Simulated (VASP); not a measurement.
# TaIO (P1) in VASP: a series of runs

The runs below take TaIO through single point, with LDA.

Program: VASP 6.6.1. These are calculated values, not measurements. Logs are shortened: lines on timing, memory, paths and dates and some standing lists are left out, and cuts for length are marked.

**1. The cell of the first run**

The typed cell holds 6 atoms: a = 3.622 Å, b = 3.450 Å, c = 8.501 Å, α = 91.02°, β = 90.54°, γ = 88.20°.

**2. Single point, LDA**

INCAR

```
SYSTEM = TaIO
PREC = Accurate
ENCUT = 520
EDIFF = 1E-6
ISMEAR = 0
SIGMA = 0.1
LREAL = .FALSE.
LASPH = .TRUE.
NELM = 120
ALGO = Normal
ISIF = 2
LWAVE = .FALSE.
LCHARG = .FALSE.
NBANDS = 33
GGA_COMPAT = .FALSE.
```

KPOINTS

```
regular mesh
0
G
  4 4 2
  0 0 0
```

POSCAR

```
TaIO
1.0
    3.6219560000      0.0553870000     -0.0170570000
    0.0553870000      3.4489900000     -0.0319520000
   -0.0387060000     -0.0725090000      8.5006640000
O Ta I
2 2 2
Direct
    0.0463762600      1.0236632188     -0.0128556867
    0.5886556336      0.4717691017      0.9805373634
    0.9603863273      0.6044587186      0.1210193668
    0.4463816428      0.0288668871      0.8687934597
    0.0119741479      0.5052007414      0.6674001486
    0.4804439224      0.9770139078      0.3183128377
```

Potentials or basis: VASP PAW LDA potentials, release 64 (O, Ta_pv, I).

Launch:

```bash
> cat potpaw_LDA.64/O/POTCAR potpaw_LDA.64/Ta_pv/POTCAR potpaw_LDA.64/I/POTCAR > POTCAR
> mpirun -np 1 vasp_std > vasp.out
```

OUTCAR:

```text
SYSTEM = TaIO
   PREC = Accurate
   ENCUT = 520
   EDIFF = 1E-6
   ISMEAR = 0
   LREAL = .FALSE.
   LASPH = .TRUE.
   NELM = 120
   ISIF = 2

 ion  position               nearest neighbor table
   1  0.046  0.024  0.987-   4 1.77   3 1.89   3 2.30   4 2.39
   2  0.589  0.472  0.981-   3 1.85   4 1.87   4 2.20   3 2.60
   3  0.960  0.604  0.121-   2 1.85   1 1.89   1 2.30   2 2.60   6 2.71   6 2.83   4 3.17   4 3.19
                             6 3.30   6 3.31   4 3.37   4 3.47
   4  0.446  0.029  0.869-   1 1.77   2 1.87   2 2.20   1 2.39   5 2.83   5 2.95   3 3.17   5 3.18
                             3 3.19   5 3.19   3 3.37   3 3.47
   5  0.012  0.505  0.667-   4 2.83   4 2.95   4 3.18   4 3.19
   6  0.480  0.977  0.318-   3 2.71   3 2.83   3 3.30   3 3.31

  LATTYP: Found a triclinic cell.
 ALAT       =     3.4495826806
 B/A-ratio  =     2.6429330980
 C/A-ratio  =     1.0501037252
 COS(alpha) =     0.0031181870
 COS(beta)  =     0.0313851343
 COS(gamma) =     0.3617111771

  Lattice vectors:

 A1 = (   0.0553870000,   3.4489900000,  -0.0319520000)
 A2 = (   0.0166810000,   3.3764810000,   8.4687120000)
 A3 = (   3.6219560000,   0.0553870000,  -0.0170570000)

Analysis of symmetry for initial positions (statically):
=====================================================================
 Subroutine PRICEL returns:
 Original cell was already a primitive cell.

 Routine SETGRP: Setting up the symmetry group for a
 triclinic supercell.

 Subroutine GETGRP returns: Found  1 space group operations
 (whereof  1 operations were pure point group operations)
 out of a pool of  2 trial point group operations.

The static configuration has the point symmetry C_1 .

Analysis of symmetry for dynamics (positions and initial velocities):
=====================================================================
 Subroutine PRICEL returns:
 Original cell was already a primitive cell.

 Routine SETGRP: Setting up the symmetry group for a
 triclinic supercell.

 Subroutine GETGRP returns: Found  1 space group operations
 (whereof  1 operations were pure point group operations)
 out of a pool of  2 trial point group operations.

The dynamic configuration has the point symmetry C_1 .

 Subroutine INISYM returns: Found  1 space group operations
 (whereof  1 operations are pure point group operations),
 and found     1 'primitive' translations

----------------------------------------------------------------------------------------

                                     Primitive cell

  volume of cell :     106.1545

  direct lattice vectors                    reciprocal lattice vectors
     3.621956000  0.055387000 -0.017057000     0.276167302 -0.004423644  0.001219737
     0.055387000  3.448990000 -0.031952000    -0.004423644  0.290033725  0.002453789
    -0.038706000 -0.072509000  8.500664000     0.000537516  0.001081292  0.117649540

  length of vectors
     3.622419623  3.449582681  8.501061354     0.276205422  0.290077836  0.117655737

  position of ions in fractional coordinates (direct lattice)
     0.046376260  0.023663219  0.987144313
     0.588655634  0.471769102  0.980537363
     0.960386327  0.604458719  0.121019367
     0.446381643  0.028866887  0.868793460
     0.011974148  0.505200741  0.667400149
     0.480443922  0.977013908  0.318312838

  ion indices of the primitive-cell ions
   primitive index   ion index
                 1           1
                 2           2
                 3           3
                 4           4
                 5           5
                 6           6

----------------------------------------------------------------------------------------

 KPOINTS: regular mesh

Automatic generation of k-mesh.
 Grid dimensions read from file:
 generate k-points for:    4    4    2

 Generating k-lattice:

  Cartesian coordinates                     Fractional coordinates (reciprocal lattice)
     0.069041826 -0.001105911  0.000304934     0.250000000  0.000000000  0.000000000
    -0.001105911  0.072508431  0.000613447    -0.000000000  0.250000000  0.000000000
     0.000268758  0.000540646  0.058824770     0.000000000 -0.000000000  0.500000000

  Length of vectors
     0.069051356  0.072519459  0.058827868

  Shift w.r.t. Gamma in fractional coordinates (k-lattice)
     0.000000000  0.000000000  0.000000000

 Subroutine IBZKPT returns following result:
 ===========================================

 Found     20 irreducible k-points:

 Following reciprocal coordinates:
            Coordinates               Weight
  0.000000  0.000000  0.000000      1.000000
  0.250000 -0.000000 -0.000000      2.000000
  0.500000 -0.000000 -0.000000      1.000000
 -0.000000  0.250000  0.000000      2.000000
  0.250000  0.250000  0.000000      2.000000
  0.500000  0.250000 -0.000000      2.000000
[... 12 lines left out ...]
  0.250000  0.500000  0.500000      2.000000
  0.500000  0.500000  0.500000      1.000000
   k-points           NKPTS =     20   k-points in BZ     NKDIM =     20   number of bands    NBANDS=     33
   number of dos      NEDOS =    301   number of ions     NIONS =      6
   total plane-waves  NPLWV =  50176
   dimension x,y,z NGX =    28 NGY =   28 NGZ =   64
   dimension x,y,z NGXF=    56 NGYF=   56 NGZF=  128
   ions per type =               2   2   2
   NGX,Y,Z   is equivalent  to a cutoff of  12.85, 13.49, 12.52 a.u.
   NGXF,Y,Z  is equivalent  to a cutoff of  25.70, 26.99, 25.03 a.u.
 SYSTEM =  TaIO
   PREC   = accura    normal or accurate (medium, high low for compatibility)
   ISTART =      0    job   : 0-new  1-cont  2-samecut
   ICHARG =      2    charge: 1-file 2-atom 10-const
   ISPIN  =      1    spin polarized calculation?
   LNONCOLLINEAR =      F non collinear calculations
   LSORBIT =      F    spin-orbit coupling
   LASPH  =      T    aspherical Exc in radial PAW
   ENCUT  =  520.0 eV  38.22 Ry    6.18 a.u.   6.74  6.41 15.81*2*pi/ulx,y,z
   NELM   =    120;   NELMIN=  2; NELMDL= -5     # of ELM steps
   EDIFF  = 0.1E-05   stopping-criterion for ELM
   LREAL  =      F    real-space projection
   EDIFFG = 0.1E-04   stopping-criterion for IOM
   NSW    =      0    number of steps for IOM
   IBRION =     -1    ionic relax: 0-MD 1-quasi-New 2-CG
   NFREE  =      0    steps in history (QN), initial steepest desc. (CG)
   ISIF   =      2    stress and relaxation
   ISYM   =      2    0-nonsym 1-usesym 2-fastsym
   POTIM  = 0.5000    time-step for ionic-motion
   TEBEG  =    0.0;   TEEND  =   0.0 temperature during run
   PSTRESS=    0.0 pullay stress
   NELECT =      48.0000    total number of electrons
   NUPDOWN=      -1.0000    fix difference up-down
   EMIN   =  10.00;   EMAX   =-10.00  energy-range for DOS
   EFERMI =   0.00;   METHOD = LEGACY
   ISMEAR =     0;   SIGMA  =   0.10  broadening in eV -4-tet -1-fermi 0-gaus
   EFERMI_NEDOS =   21; number of points for ismear=-14 and -15
   IALGO  =     38    algorithm
   IMIX   =      4    mixing-type and parameters
     AMIX     =   0.40;   BMIX     =  1.00
     AMIX_MAG =   1.60;   BMIX_MAG =  1.00
  volume/ion in A,a.u.               =      17.69       119.39
  Fermi-wavevector in a.u.,A,eV,Ry     =   1.256539  2.374514 21.482093  1.578889
  Thomas-Fermi vector in A             =   2.390242
   LORBIT       =      0    0 simple, 1 ext, 2 COOP (PROOUT), +10 PAW based schemes
   GGA     = CA    functional components
   LHFCALC =     F    Hartree Fock is set to
   AEXX    =    0.0000 exact exchange contribution
   IVDW    =     0    specifies the selected vdW correction
   LEPSILON=     F    determine dielectric tensor
   LRPA    =     F    only Hartree local field effects (RPA)
 non-spin polarized calculation
 Gauss-broadening in eV      SIGMA  =   0.10
  energy-cutoff  :      520.00
  volume of cell :      106.15
 maximum number of plane-waves:      2878
 NGX is ok and might be reduce to    28
   NGX = 13   NGY = 13   NGZ = 31

 number of electron      48.0000010 magnetization

 Free energy of the ion-electron system (eV)
  ---------------------------------------------------
  ext. energy  EPLUGINS =         0.00000000
  ---------------------------------------------------
  free energy    TOTEN  =       -45.22404567 eV

  energy without entropy =      -45.21136275  energy(sigma->0) =      -45.21770421

 E-fermi :   8.4313     XC(G=0): -11.3092

 val. band max:        8.4104513731   @ k =   0.5000  -0.0000  -0.0000
 cond. band min:       8.4662588643   @ k =   0.5000  -0.0000   0.5000
 fundamental gap:      0.0558074912
 Fermi energy:         8.4313411244

 k-point     1 :       0.0000    0.0000    0.0000
  band No.  band energies     occupation
      1     -28.2101      2.00000
      2     -27.8370      2.00000
      3     -27.7162      2.00000
      4     -27.5875      2.00000
      5     -27.3553      2.00000
      6     -27.2803      2.00000
[... 25 lines left out ...]
     32      11.9641      0.00000
     33      13.1880      0.00000

 k-point     2 :       0.2500   -0.0000   -0.0000
  band No.  band energies     occupation
      1     -28.2928      2.00000
      2     -27.8498      2.00000
      3     -27.7357      2.00000
      4     -27.5494      2.00000
      5     -27.3794      2.00000
      6     -27.2862      2.00000
[... 25 lines left out ...]
     32      12.3682      0.00000
     33      12.6091      0.00000

 k-point     3 :       0.5000   -0.0000   -0.0000
  band No.  band energies     occupation
      1     -28.3726      2.00000
      2     -27.8788      2.00000
      3     -27.7455      2.00000
      4     -27.4717      2.00000
      5     -27.4350      2.00000
      6     -27.2942      2.00000
[... 25 lines left out ...]
     32      11.6699      0.00000
     33      12.4078      0.00000

 k-point     4 :      -0.0000    0.2500    0.0000
  band No.  band energies     occupation
      1     -28.2078      2.00000
      2     -27.9600      2.00000
      3     -27.7085      2.00000
      4     -27.6144      2.00000
      5     -27.3780      2.00000
      6     -27.2955      2.00000
[... 25 lines left out ...]
     32      12.3096      0.00000
     33      12.4472      0.00000

 k-point     5 :       0.2500    0.2500    0.0000
  band No.  band energies     occupation
      1     -28.2901      2.00000
      2     -27.9573      2.00000
      3     -27.7388      2.00000
      4     -27.5653      2.00000
      5     -27.4056      2.00000
      6     -27.3097      2.00000
[... 460 lines left out ...]
 k-point    18 :      -0.0000    0.5000    0.5000
  band No.  band energies     occupation
      1     -28.2112      2.00000
      2     -28.0766      2.00000
      3     -27.7434      2.00000
      4     -27.6046      2.00000
      5     -27.3928      2.00000
      6     -27.3078      2.00000
[... 25 lines left out ...]
     32      11.7795      0.00000
     33      12.4191      0.00000

 k-point    19 :       0.2500    0.5000    0.5000
  band No.  band energies     occupation
      1     -28.2957      2.00000
      2     -28.0651      2.00000
      3     -27.7198      2.00000
      4     -27.6085      2.00000
      5     -27.4276      2.00000
      6     -27.3196      2.00000
[... 25 lines left out ...]
     32      11.4629      0.00000
     33      11.9701      0.00000

 k-point    20 :       0.5000    0.5000    0.5000
  band No.  band energies     occupation
      1     -28.3741      2.00000
      2     -28.0621      2.00000
      3     -27.7158      2.00000
      4     -27.5581      2.00000
      5     -27.4916      2.00000
      6     -27.3324      2.00000
[... 25 lines left out ...]
     32      11.3105      0.00000
     33      12.0933      0.00000

------------------------ aborting loop because EDIFF is reached ----------------------------------------

  FORCE on cell =-STRESS in cart. coord.  units (eV):
  Direction    XX          YY          ZZ          XY          YZ          ZX
  --------------------------------------------------------------------------------------
  -------------------------------------------------------------------------------------
  Total       12.3316771     11.8843146     12.6402273      5.2981233      1.3986448     -3.3205317
  in kB      186.1206322    179.3686403    190.7775459     79.9639863     21.1095909    -50.1164161
  external PRESSURE =     185.4222728 kB  Pullay stress =       0.0000000 kB

 VOLUME and BASIS-vectors are now :
 -----------------------------------------------------------------------------
  energy-cutoff  :      520.00
  volume of cell :      106.15
      direct lattice vectors                 reciprocal lattice vectors
     3.621956000  0.055387000 -0.017057000     0.276167302 -0.004423644  0.001219737
     0.055387000  3.448990000 -0.031952000    -0.004423644  0.290033725  0.002453789
    -0.038706000 -0.072509000  8.500664000     0.000537516  0.001081292  0.117649540

 POSITION                                       TOTAL-FORCE (eV/Angst)
 -----------------------------------------------------------------------------------
      0.13108      0.01261      8.38983        -2.806652      0.724016      1.369785
      2.12026      1.58863      8.31010        -2.798415      2.198843     -0.566821
      3.50727      2.12919      0.99305         1.036819     -1.499360      3.976050
      1.58475      0.06129      7.37678         4.699656     -2.166289     -4.869012
      0.04552      1.69470      5.65700        -0.120295      0.126565     -0.286665
      1.78194      3.37324      2.66646        -0.011113      0.616226      0.376662
 -----------------------------------------------------------------------------------
    total drift:                                0.000035      0.000647      0.000323

  FREE ENERGIE OF THE ION-ELECTRON SYSTEM (eV)
  ---------------------------------------------------
  free  energy   TOTEN  =       -45.2240456657 eV

  energy  without entropy=      -45.2113627483  energy(sigma->0) =      -45.21770421
```

Wall time 83 s (1 thread of Intel Xeon (Emerald Rapids), shared host); peak memory 0.22 GiB.

Results:

| Item | Value |
| --- | --- |
| Free energy | -45.2240 eV |
| Pressure | 18.5 GPa |
| Largest force | 7.105 eV/Å |
| Band gap on the k mesh | zero (bands 24 and 25 overlap by 0.12 eV) |

Forces on the atoms (eV/Å):
```
O   -2.807  0.724  1.370
O   -2.798  2.199 -0.567
Ta   1.037 -1.499  3.976
Ta   4.700 -2.166 -4.869
I   -0.120  0.127 -0.287
I   -0.011  0.616  0.377
```

Levels at points of the mesh, in eV from the Fermi level:
| k point | band 20 | band 21 | band 22 | band 23 | band 24 | band 25 | band 26 | band 27 | band 28 | band 29 |
| --- | --- | --- | --- | --- | --- | --- | --- | --- | --- | --- |
| (0.00, 0.00, 0.00) | -3.26 | -3.01 | -2.44 | -0.78 | -0.43 | -0.09 | 0.54 | 0.89 | 1.29 | 1.90 |
| (0.50, 0.00, 0.00) | -4.69 | -2.51 | -2.24 | -0.71 | -0.02 | 0.59 | 0.72 | 1.04 | 1.48 | 2.52 |
| (0.00, 0.50, 0.00) | -4.68 | -3.16 | -2.85 | -0.72 | -0.24 | 0.71 | 0.91 | 1.23 | 1.57 | 2.12 |
| (0.50, 0.50, 0.00) | -5.17 | -4.40 | -4.18 | -0.85 | -0.37 | 0.06 | 0.45 | 1.12 | 1.44 | 1.82 |
| (0.00, 0.00, 0.50) | -3.33 | -2.88 | -2.65 | -0.65 | -0.57 | -0.02 | 0.46 | 0.86 | 1.17 | 1.91 |
| (0.50, 0.00, 0.50) | -4.56 | -2.49 | -2.18 | -0.60 | 0.03 | 0.40 | 0.61 | 1.09 | 1.40 | 2.04 |
| (0.00, 0.50, 0.50) | -4.57 | -3.10 | -2.72 | -0.72 | -0.27 | 0.54 | 0.78 | 1.17 | 1.59 | 1.81 |
| (0.50, 0.50, 0.50) | -5.08 | -4.39 | -4.13 | -0.76 | -0.59 | 0.31 | 0.48 | 0.77 | 1.05 | 1.65 |

Caveat: the k points lie up to 0.46 Å⁻¹ apart; spin-orbit coupling is left out, which moves the levels of the heavy elements; forces of over 1 eV/Å act on the atoms, so gaps and moduli don't describe the material at rest.

[end of part 1 of 2]

The gap in the log of VASP goes by the Fermi energy; the results here count the filled bands.